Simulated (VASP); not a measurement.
Input of a VASP 6.6.1 run:

INCAR

```
PREC = Accurate ; ENCUT = 600
EDIFF = 1E-6 ; ISMEAR = 0
SIGMA = 0.05 ; LREAL = False
LASPH = True ; NELM = 200
ALGO = Normal ; ISIF = 2
LWAVE = False ; LCHARG = False
ISPIN = 2 ; MAGMOM = 2.55
LORBIT = 11 ; LMAXMIX = 4
GGA = PE ; NBANDS = 14
GGA_COMPAT = False
```

The input KPOINTS:

```
Automatic mesh
0
Gamma
  16 16 16
```

File POSCAR:

```
Fe
1.0
   -1.4350019627      1.4350019627      1.4350019627
    1.4350019627     -1.4350019627      1.4350019627
    1.4350019627      1.4350019627     -1.4350019627
Fe
1
Direct
    0.0000000000      0.0000000000      0.0000000000
```

Potentials or basis: VASP PAW PBE potentials, release 64 (Fe).

Run with:

```console
$ cat potpaw_PBE.64/Fe/POTCAR > POTCAR
$ mpirun -np 1 vasp_std > vasp.out
```

(1) Predict the pressure.

(2) What does it give for the net moment?

(3) Predict the site moments.

## Answers

(1) -6.7 GPa.

(2) 2.27 μB per cell.

(3) Fe +2.28 μB.

Caveat: the cell stands under tension.

The PBE single point behind this took 47 s of wall time on one MPI rank of Intel Xeon 8481C. The host was shared with other jobs, which can slow a run.
